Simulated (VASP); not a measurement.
# CdSn2Te (an interface model) in VASP: further runs

The runs below take CdSn2Te (an interface model) through single point, with PBEsol.

All numbers are computed with VASP 6.6.1; they aren't measurements. Logs are shortened: lines on timing, memory, paths and dates and some standing lists are left out, and cuts for length are marked.

### 1 The cell of the first run

The cell holds layers of an interface, 8 atoms: a = 4.589 Å, b = 6.489 Å, c = 9.239 Å, α = 90.00°, β = 90.00°, γ = 90.00°.

### 2 Single point, PBEsol

File INCAR:

```
PREC = Accurate ; ENCUT = 400
EDIFF = 1E-6 ; ISMEAR = -1
SIGMA = 0.05 ; LREAL = False
LASPH = True ; NELM = 120
ALGO = Normal ; ISIF = 2
LWAVE = False ; LCHARG = True
GGA = PS ; LELF = True
LVHAR = True ; NBANDS = 56
GGA_COMPAT = False
```

File KPOINTS:

```
Automatic mesh
0
Gamma
  6 4 3
```

File POSCAR:

```
CdSn2Te
1.0
    3.2446380000     -3.2446380000      0.0000000000
    0.0000000000      0.0000000000      6.4892770000
   -6.5332240000     -6.5332240000      0.0000000000
Sn Te Cd
4 2 2
Direct
    0.0000000000      0.0000000000      0.0000000000
    0.0000000000      0.2500000000      0.2516820000
    0.5000000000      0.5000000000      0.2516820000
    0.5000000000      0.7500000000      0.0000000000
    0.0000000000      0.2500000000      0.7516820000
    0.5000000000      0.7500000000      0.5033630000
    0.0000000000      0.0000000000      0.5033630000
    0.5000000000      0.5000000000      0.7516820000
```

Potentials or basis: VASP PAW PBE potentials, release 64 (Sn_d, Te, Cd).

Command:

```sh
> cat potpaw_PBE.64/Sn_d/POTCAR potpaw_PBE.64/Te/POTCAR potpaw_PBE.64/Cd/POTCAR > POTCAR
> mpirun -np 1 vasp_std > vasp.out
```

OUTCAR:

```text
PREC = Accurate
   ENCUT = 400
   EDIFF = 1E-6
   ISMEAR = -1
   LREAL = False
   LASPH = True
   NELM = 120
   ISIF = 2
   GGA = PS

 ion  position               nearest neighbor table
   1  0.000  0.000  0.000-   5 2.81   4 2.81   4 2.81   2 2.84
   2  0.000  0.250  0.252-   3 2.81   3 2.81   7 2.84   1 2.84
   3  0.500  0.500  0.252-   2 2.81   2 2.81   6 2.84   4 2.84
   4  0.500  0.750  0.000-   8 2.81   1 2.81   1 2.81   3 2.84
   5  0.000  0.250  0.752-   1 2.81   8 2.81   8 2.81   7 2.81
   6  0.500  0.750  0.503-   7 2.81   7 2.81   8 2.81   3 2.84
   7  0.000  0.000  0.503-   6 2.81   6 2.81   5 2.81   2 2.84
   8  0.500  0.500  0.752-   4 2.81   5 2.81   5 2.81   6 2.81

  LATTYP: Found a simple orthorhombic cell.
 ALAT       =     4.5886110646
 B/A-ratio  =     1.4142137803
 C/A-ratio  =     2.0135448084

  Lattice vectors:

 A1 = (   3.2446380000,  -3.2446380000,   0.0000000000)
 A2 = (   0.0000000000,   0.0000000000,   6.4892770000)
 A3 = (  -6.5332240000,  -6.5332240000,   0.0000000000)

Analysis of symmetry for initial positions (statically):
=====================================================================
 Subroutine PRICEL returns:
 Original cell was already a primitive cell.

 Routine SETGRP: Setting up the symmetry group for a
 simple orthorhombic supercell.

 Subroutine GETGRP returns: Found  2 space group operations
 (whereof  2 operations were pure point group operations)
 out of a pool of  8 trial point group operations.

The static configuration has the point symmetry C_1h.

Analysis of symmetry for dynamics (positions and initial velocities):
=====================================================================
 Subroutine PRICEL returns:
 Original cell was already a primitive cell.

 Routine SETGRP: Setting up the symmetry group for a
 simple orthorhombic supercell.

 Subroutine GETGRP returns: Found  2 space group operations
 (whereof  2 operations were pure point group operations)
 out of a pool of  8 trial point group operations.

The dynamic configuration has the point symmetry C_1h.

 Subroutine INISYM returns: Found  2 space group operations
 (whereof  2 operations are pure point group operations),
 and found     1 'primitive' translations

----------------------------------------------------------------------------------------

                                     Primitive cell

  volume of cell :     275.1187

  direct lattice vectors                    reciprocal lattice vectors
     3.244638000 -3.244638000  0.000000000     0.154100396 -0.154100396  0.000000000
     0.000000000  0.000000000  6.489277000     0.000000000  0.000000000  0.154100372
    -6.533224000 -6.533224000  0.000000000    -0.076531893 -0.076531893  0.000000000

  length of vectors
     4.588611065  6.489277000  9.239373987     0.217930870  0.154100372  0.108232441

  position of ions in fractional coordinates (direct lattice)
     0.000000000  0.000000000  0.000000000
     0.000000000  0.250000000  0.251682000
     0.500000000  0.500000000  0.251682000
     0.500000000  0.750000000  0.000000000
     0.000000000  0.250000000  0.751682000
     0.500000000  0.750000000  0.503363000
     0.000000000  0.000000000  0.503363000
     0.500000000  0.500000000  0.751682000

  ion indices of the primitive-cell ions
   primitive index   ion index
                 1           1
                 2           2
                 3           3
                 4           4
                 5           5
                 6           6
                 7           7
                 8           8

----------------------------------------------------------------------------------------

 KPOINTS: Automatic mesh

Automatic generation of k-mesh.
 Grid dimensions read from file:
 generate k-points for:    6    4    3

 Generating k-lattice:

  Cartesian coordinates                     Fractional coordinates (reciprocal lattice)
     0.025683399 -0.025683399  0.000000000     0.166666667  0.000000000  0.000000000
     0.000000000  0.000000000  0.038525093     0.000000000  0.250000000  0.000000000
    -0.025510631 -0.025510631  0.000000000     0.000000000  0.000000000  0.333333333

  Length of vectors
     0.036321812  0.038525093  0.036077480

  Shift w.r.t. Gamma in fractional coordinates (k-lattice)
     0.000000000  0.000000000  0.000000000

 Subroutine IBZKPT returns following result:
 ===========================================

 Found     28 irreducible k-points:

 Following reciprocal coordinates:
            Coordinates               Weight
  0.000000  0.000000  0.000000      1.000000
  0.166667  0.000000  0.000000      2.000000
  0.333333  0.000000  0.000000      2.000000
  0.500000  0.000000  0.000000      1.000000
  0.000000  0.250000  0.000000      2.000000
  0.166667  0.250000  0.000000      4.000000
[... 16 lines left out ...]
  0.500000  0.250000  0.333333      2.000000
  0.500000  0.250000 -0.333333      2.000000
 [... further k-points ...]
   k-points           NKPTS =     28   k-points in BZ     NKDIM =     28   number of bands    NBANDS=     56
   number of dos      NEDOS =    301   number of ions     NIONS =      8
   total plane-waves  NPLWV =  75600
   dimension x,y,z NGX =    30 NGY =   42 NGZ =   60
   dimension x,y,z NGXF=    60 NGYF=   84 NGZF=  120
   ions per type =               4   2   2
   NGX,Y,Z   is equivalent  to a cutoff of  10.87, 10.76, 10.80 a.u.
   NGXF,Y,Z  is equivalent  to a cutoff of  21.74, 21.52, 21.59 a.u.
 SYSTEM =  unknown system
   PREC   = accura    normal or accurate (medium, high low for compatibility)
   ISTART =      0    job   : 0-new  1-cont  2-samecut
   ICHARG =      2    charge: 1-file 2-atom 10-const
   ISPIN  =      1    spin polarized calculation?
   LNONCOLLINEAR =      F non collinear calculations
   LSORBIT =      F    spin-orbit coupling
   LASPH  =      T    aspherical Exc in radial PAW
   ENCUT  =  400.0 eV  29.40 Ry    5.42 a.u.   7.48 10.58 15.07*2*pi/ulx,y,z
   NELM   =    120;   NELMIN=  2; NELMDL= -5     # of ELM steps
   EDIFF  = 0.1E-05   stopping-criterion for ELM
   LREAL  =      F    real-space projection
   EDIFFG = 0.1E-04   stopping-criterion for IOM
   NSW    =      0    number of steps for IOM
   IBRION =     -1    ionic relax: 0-MD 1-quasi-New 2-CG
   NFREE  =      0    steps in history (QN), initial steepest desc. (CG)
   ISIF   =      2    stress and relaxation
   ISYM   =      2    0-nonsym 1-usesym 2-fastsym
   POTIM  = 0.5000    time-step for ionic-motion
   TEBEG  =    0.0;   TEEND  =   0.0 temperature during run
   PSTRESS=    0.0 pullay stress
   NELECT =      92.0000    total number of electrons
   NUPDOWN=      -1.0000    fix difference up-down
   EMIN   =  10.00;   EMAX   =-10.00  energy-range for DOS
   EFERMI =   0.00;   METHOD = LEGACY
   ISMEAR =    -1;   SIGMA  =   0.05  broadening in eV -4-tet -1-fermi 0-gaus
   EFERMI_NEDOS =   21; number of points for ismear=-14 and -15
   IALGO  =     38    algorithm
   IMIX   =      4    mixing-type and parameters
     AMIX     =   0.40;   BMIX     =  1.00
     AMIX_MAG =   1.60;   BMIX_MAG =  1.00
  volume/ion in A,a.u.               =      34.39       232.07
  Fermi-wavevector in a.u.,A,eV,Ry     =   1.136312  2.147317 17.567895  1.291204
  Thomas-Fermi vector in A             =   2.273017
   LORBIT       =      0    0 simple, 1 ext, 2 COOP (PROOUT), +10 PAW based schemes
   GGA     = PS    functional components
   LHFCALC =     F    Hartree Fock is set to
   AEXX    =    0.0000 exact exchange contribution
   IVDW    =     0    specifies the selected vdW correction
   LEPSILON=     F    determine dielectric tensor
   LRPA    =     F    only Hartree local field effects (RPA)
 non-spin polarized calculation
  energy-cutoff  :      400.00
  volume of cell :      275.12
 maximum number of plane-waves:      5010
 NGX is ok and might be reduce to    30
   NGX = 15   NGY = 21   NGZ = 31

 number of electron      92.0000073 magnetization

 Free energy of the ion-electron system (eV)
  ---------------------------------------------------
  ext. energy  EPLUGINS =         0.00000000
  ---------------------------------------------------
  free energy    TOTEN  =       -27.17266741 eV

  energy without entropy =      -27.16871328  energy(sigma->0) =      -27.17069035

 E-fermi :   4.1299     XC(G=0):  -8.8950

 val. band max:        4.0911003749   @ k =   0.0000   0.0000   0.0000
 cond. band min:       4.3523053961   @ k =   0.0000   0.5000   0.0000
 fundamental gap:      0.2612050212
 Fermi energy:         4.1299183355

 k-point     1 :       0.0000    0.0000    0.0000
  band No.  band energies     occupation
      1     -17.4132      2.00000
      2     -17.3993      2.00000
      3     -17.3925      2.00000
      4     -17.3912      2.00000
      5     -17.3661      2.00000
      6     -17.3528      2.00000
[... 48 lines left out ...]
     55       8.4987      0.00000
     56       8.5656      0.00000

 k-point     2 :       0.1667    0.0000    0.0000
  band No.  band energies     occupation
      1     -17.4141      2.00000
      2     -17.4090      2.00000
      3     -17.3921      2.00000
      4     -17.3912      2.00000
      5     -17.3656      2.00000
      6     -17.3538      2.00000
[... 48 lines left out ...]
     55       7.4772      0.00000
     56       7.8736      0.00000

 k-point     3 :       0.3333    0.0000    0.0000
  band No.  band energies     occupation
      1     -17.4148      2.00000
      2     -17.4125      2.00000
      3     -17.3975      2.00000
      4     -17.3926      2.00000
      5     -17.3601      2.00000
      6     -17.3509      2.00000
[... 1172 lines left out ...]
 k-point    23 :       0.5000    0.2500    0.3333
  band No.  band energies     occupation
      1     -17.4119      2.00000
      2     -17.4112      2.00000
      3     -17.4047      2.00000
      4     -17.3969      2.00000
      5     -17.3482      2.00000
      6     -17.3465      2.00000
[... 48 lines left out ...]
     55       8.7329      0.00000
     56       8.8588      0.00000

 k-point    24 :       0.5000    0.2500   -0.3333
  band No.  band energies     occupation
      1     -17.4119      2.00000
      2     -17.4112      2.00000
      3     -17.4047      2.00000
      4     -17.3970      2.00000
      5     -17.3482      2.00000
      6     -17.3465      2.00000
[... 48 lines left out ...]
     55       8.7319      0.00000
     56       8.8747      0.00000

 [... further k-points ...]
[... 5 lines left out ...]
  --------------------------------------------------------------------------------------
  -------------------------------------------------------------------------------------
  Total        1.1746100      1.1746100      0.8094705     -0.9011541      0.0341755      0.0341755
  in kB        6.8404418      6.8404418      4.7140207     -5.2479480      0.1990240      0.1990240
  external PRESSURE =       6.1316348 kB  Pullay stress =       0.0000000 kB

 VOLUME and BASIS-vectors are now :
 -----------------------------------------------------------------------------
  energy-cutoff  :      400.00
  volume of cell :      275.12
      direct lattice vectors                 reciprocal lattice vectors
     3.244638000 -3.244638000  0.000000000     0.154100396 -0.154100396  0.000000000
     0.000000000  0.000000000  6.489277000     0.000000000  0.000000000  0.154100372
    -6.533224000 -6.533224000  0.000000000    -0.076531893 -0.076531893  0.000000000

 POSITION                                       TOTAL-FORCE (eV/Angst)
 -----------------------------------------------------------------------------------
      0.00000      0.00000      0.00000        -0.362270     -0.362270      0.057049
     -1.64429     -1.64429      1.62232        -0.295742     -0.295742     -0.199449
     -0.02198     -3.26661      3.24464         0.295546      0.295546      0.125176
      1.62232     -1.62232      4.86696         0.220631      0.220631     -0.143510
     -4.91091     -4.91091      1.62232         0.185708      0.185708     -0.161503
     -1.66626     -4.91090      4.86696        -0.100935     -0.100935     -0.231029
     -3.28858     -3.28858      0.00000         0.330361      0.330361      0.296110
     -3.28859     -6.53323      3.24464        -0.273299     -0.273299      0.257156
 -----------------------------------------------------------------------------------
    total drift:                               -0.000378     -0.000378      0.000489

  FREE ENERGIE OF THE ION-ELECTRON SYSTEM (eV)
  ---------------------------------------------------
  free  energy   TOTEN  =       -27.1726674142 eV

  energy  without entropy=      -27.1687132802  energy(sigma->0) =      -27.17069035
```

Wall time 7.7 min (1 thread of Intel Xeon 8259CL, shared host); peak memory 0.42 GiB.

What came out:

| Property | Result |
| --- | --- |
| Free energy | -27.1727 eV |
| Pressure | 0.6 GPa |
| Largest force | 0.553 eV/Å |

Forces on the atoms (eV/Å):
```
Sn  -0.362 -0.362  0.057
Sn  -0.296 -0.296 -0.199
Sn   0.296  0.296  0.125
Sn   0.221  0.221 -0.144
Te   0.186  0.186 -0.162
Te  -0.101 -0.101 -0.231
Cd   0.330  0.330  0.296
Cd  -0.273 -0.273  0.257
```

Levels at points of the mesh, in eV from the Fermi level:
```tsv
k point	band 44	band 45	band 46	band 47	band 48	band 49
(0.00, 0.00, 0.00)	-0.58	-0.11	-0.07	-0.04	1.17	1.22
(0.50, 0.00, 0.00)	-2.35	-0.83	-0.81	0.85	0.90	1.27
(0.00, 0.50, 0.00)	-1.02	-0.61	-0.59	0.22	0.25	1.68
(0.50, 0.50, 0.00)	-1.27	-0.93	-0.92	0.37	0.39	2.79
```

Caveat: the PAW data sets were made with another functional, which shifts forces and pressure a little; spin-orbit coupling is left out, which moves the levels of the heavy elements.

### 3 Single point, PBEsol

This run uses another cell than the first one, of 34.63 Å³/atom.

File INCAR:

```
PREC     = Accurate       # precision mode
ENCUT    = 400            # plane-wave cutoff, eV
EDIFF    = 1E-6           # SCF threshold, eV
ISMEAR   = -1             # smearing method
SIGMA    = 0.05           # smearing width, eV
LREAL    = F              # projectors in reciprocal space
LASPH    = T              # aspherical terms in the spheres
NELM     = 120            # most SCF steps
ALGO     = Normal         # electronic algorithm
ISIF     = 2              # what is computed and relaxed
LWAVE    = F              # write WAVECAR
LCHARG   = F              # write CHGCAR
GGA      = PS             # functional
NBANDS   = 56             # bands
GGA_COMPAT= F
```

File KPOINTS:

```
regular mesh
0
Gamma
  6 4 3
```

File POSCAR:

```
CdSn2Te
1.0
    3.2446380000     -3.2446380000      0.0000000000
    0.0000000000      0.0000000000      6.4892770000
   -6.5780755390     -6.5780755390      0.0000000000
Sn Te Cd
4 2 2
Direct
    0.0000000000      0.0136680000      0.0176750000
    0.0000000000      0.2645220000      0.2657830000
    0.5000000000      0.5136690000      0.2356890000
    0.5000000000      0.7645210000      0.9875810000
    0.0000000000      0.2319360000      0.7498850000
    0.5000000000      0.7319370000      0.5034800000
    0.0000000000      0.9898750000      0.4920900000
    0.5000000000      0.4898720000      0.7612710000
```

Potentials or basis: VASP PAW PBE potentials, release 64 (Sn_d, Te, Cd).

Command:

```sh
> cat potpaw_PBE.64/Sn_d/POTCAR potpaw_PBE.64/Te/POTCAR potpaw_PBE.64/Cd/POTCAR > POTCAR
> mpirun -np 1 vasp_std > vasp.out
```

It took 7.6 min on 1 thread of Intel Xeon 8259CL, shared host; peak memory 0.41 GiB.

The run converged. Its results:

```yaml
Free_energy: -27.3405 eV
Pressure: 0.0 GPa
Largest_force: 0.013 eV/Å
```

Forces on the atoms (eV/Å):
```
Sn  -0.008 -0.008 -0.006
Sn   0.004  0.004  0.007
Sn   0.008  0.008 -0.006
Sn  -0.004 -0.004  0.007
Te  -0.005 -0.005 -0.002
Te   0.005  0.005 -0.002
Cd   0.007  0.007  0.001
Cd  -0.007 -0.007  0.001
```

Stress tensor (GPa, compression positive):
```
-0.03 -0.07  0.00
-0.07 -0.03  0.00
 0.00  0.00  0.20
```

Levels at points of the mesh, in eV from the Fermi level:
| k point | band 42 | band 43 | band 44 | band 45 | band 46 | band 47 | band 48 | band 49 | band 50 | band 51 |
| --- | --- | --- | --- | --- | --- | --- | --- | --- | --- | --- |
| (0.00, 0.00, 0.00) | -1.54 | -1.18 | -0.44 | -0.17 | -0.08 | -0.02 | 0.97 | 1.22 | 1.87 | 2.25 |
| (0.50, 0.00, 0.00) | -2.77 | -2.39 | -2.39 | -0.98 | -0.98 | 0.91 | 0.91 | 1.31 | 1.31 | 1.99 |
| (0.00, 0.50, 0.00) | -1.87 | -0.96 | -0.96 | -0.72 | -0.72 | 0.21 | 0.21 | 1.68 | 1.68 | 2.26 |
| (0.50, 0.50, 0.00) | -2.99 | -1.19 | -1.19 | -1.10 | -1.10 | 0.39 | 0.39 | 2.90 | 2.90 | 3.55 |

Caveat: the PAW data sets were made with another functional, which shifts forces and pressure a little; spin-orbit coupling is left out, which moves the levels of the heavy elements.
